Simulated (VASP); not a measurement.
Input of a VASP 6.6.1 run:

File INCAR:

```
PREC = Accurate
ENCUT = 500
EDIFF = 1E-7
ISMEAR = 0
SIGMA = 0.05
LREAL = False
LASPH = True
NELM = 200
ALGO = Normal
ISIF = 4
LWAVE = False
LCHARG = False
ISPIN = 2
MAGMOM = 7.42 0
LORBIT = 11
LMAXMIX = 6
IBRION = 2
NSW = 60
EDIFFG = -0.04
GGA_COMPAT = False
NELMIN = 4
```

File KPOINTS:

```
regular mesh
0
Gamma
  6 6 6
```

File POSCAR:

```
CmP
1.0
    4.1365540675      0.0000000000      0.0000000000
   -2.0682770338      3.5823609065      0.0000000000
    0.0000000000      0.0000000000      4.0370718278
Cm P
1 1
Direct
    0.0000000000      0.0000000000      0.0000000000
    0.6666666667      0.3333333333      0.5000000000
```

Potentials or basis: VASP PAW LDA potentials, release 64 (Cm, P).

Command:

```sh
$ cat potpaw_LDA.64/Cm/POTCAR potpaw_LDA.64/P/POTCAR > POTCAR
$ mpirun -np 1 vasp_std > vasp.out
```

Question: Predict the net moment.

Answer: 7.00 μB per cell.

Question: What does it give for the site moments?

Answer: Cm +6.66; P -0.04 μB.

Step by step:
| step | energy change (eV) | largest force (eV/Å) | pressure (GPa) | volume (Å³) |
| --- | --- | --- | --- | --- |
| 1 | 0.0000 | 0.0000 | -14.26 | 59.82 |
| 2 | -0.1267 | 0.0000 | -13.68 | 59.82 |
| 3 | -0.1270 | 0.0000 | -13.67 | 59.82 |

Caveat: the magnetic or orbital state may not be the lowest.

Timing: the LDA cell relaxation behind this (2 atoms in its input) needed 5.7 min of wall time on one MPI rank of Intel Xeon 8259CL. The host was shared, so the time is rough.
